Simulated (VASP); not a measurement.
A run of VASP 6.6.1 is set up as follows.

File INCAR:

```
ALGO = Normal
EDIFF = 1E-6
ENCUT = 520
GGA = PE
ISIF = 2
ISMEAR = -1
LASPH = True
LCHARG = False
LREAL = False
LWAVE = False
NBANDS = 17
NELM = 100
PREC = Accurate
SIGMA = 0.02
```

The input KPOINTS:

```
k-points
0
Gamma
  6 6 6
```

Contents of POSCAR:

```
SnSe
1.0
    0.0000000000      3.3891331816      3.3891331816
    3.3891331816      0.0000000000      3.3891331816
    3.3891331816      3.3891331816      0.0000000000
Sn Se
1 1
Direct
    0.0000000000      0.0000000000      0.0000000000
    0.2500000000      0.2500000000      0.2500000000
```

Potentials or basis: VASP PAW PBE potentials, release 64 (Sn_d, Se).

Run with:

```console
$ cat potpaw_PBE.64/Sn_d/POTCAR potpaw_PBE.64/Se/POTCAR > POTCAR
$ mpirun -np 1 vasp_std > vasp.out
```

Question: Predict the band gap on the k mesh.

Answer: 0.21 eV (least direct gap 0.68 eV).

Question: Estimate the pressure.

Answer: 0.0 GPa.

Caveat: the structure was generated, so it needn't be the stable form of SnSe; semilocal functionals underestimate gaps, and a narrow one can read as zero; spin-orbit coupling is left out, which moves the levels of the heavy elements. A k mesh can miss the band edges.

Time and hardware: the PBE single point behind this (2 atoms in its input) took 11 s of wall time on one MPI rank of Intel Xeon 6975P-C (Granite Rapids). The host was shared with other jobs.
